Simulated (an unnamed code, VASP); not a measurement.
## Two plane-wave programs on HgTe

```
CELL_PARAMETERS angstrom
2.99955 -3.00014 0.00000
2.99955 3.00014 0.00000
0.00000 0.00000 6.00867
ATOMIC_POSITIONS crystal
Hg 0.23922 0.76078 0.75000
Hg 0.73958 0.26042 0.25000
Te 0.76653 0.23347 0.75000
Te 0.26680 0.73320 0.25000
```

Change from the starting cell: mode 7 (91.4 1/cm) frozen in, largest displacement -0.100 Å.

Alike in both runs: task single point; functional PBEsol; k mesh 12 × 12 × 8; occupations gaussian, width 0.15 eV; no spin polarisation.

|  | VASP | unnamed code |
| --- | --- | --- |
| version | VASP 6.6.1 | unnamed code |
| potentials or method | VASP PAW PBE potentials, release 64 (Hg, Te), cutoff 520 eV | scalar-relativistic, plane waves, PAW |
| valence electrons in the cell | 36 | 72 |

VASP gave:

```
gap on the k mesh at the Fermi level (eV)                     : none
pressure (GPa)                                                : 0.9
traceless stress, the component that is largest in VASP (GPa) : 1.33
rms of the force components (eV/Å)                            : 0.257
```

Q: Estimate the unnamed code's values.

A: gap on the k mesh at the Fermi level (eV): none; pressure (GPa): 0.6; traceless stress, the component that is largest in VASP (GPa): 1.31; rms of the force components (eV/Å): 0.251.

VASP's potentials were made for PBE, not for PBEsol. Atom by atom the forces differ by 0.005 eV/Å (rms over components). A gap of «none» marks a metal or a gap that the smearing closes. VASP's potentials hold 36 valence electrons a cell and the unnamed code's 72, so a difference there can come from the potentials and not from the codes.

Spin-orbit coupling is off throughout.

Run times:

|  | VASP | unnamed code |
| --- | --- | --- |
| wall time | not given | 22 s |
| run on | 1 core | 2 threads |
| processor | Intel Xeon 6975P-C (Granite Rapids) | Intel Xeon 6975P-C (Granite Rapids) |
| launch command | `mpirun -np 1 vasp_std > vasp.out` | `dft run input.yaml --threads 2 --pin off --max-ram 5120MiB --backend cpu --events-out ev --progress --plain --runs-dir out` |

Each run was timed once on a host shared with other jobs, which can slow it. A time includes anything else that the run computed. The unnamed code was a development build. These times show the scale of the cost.
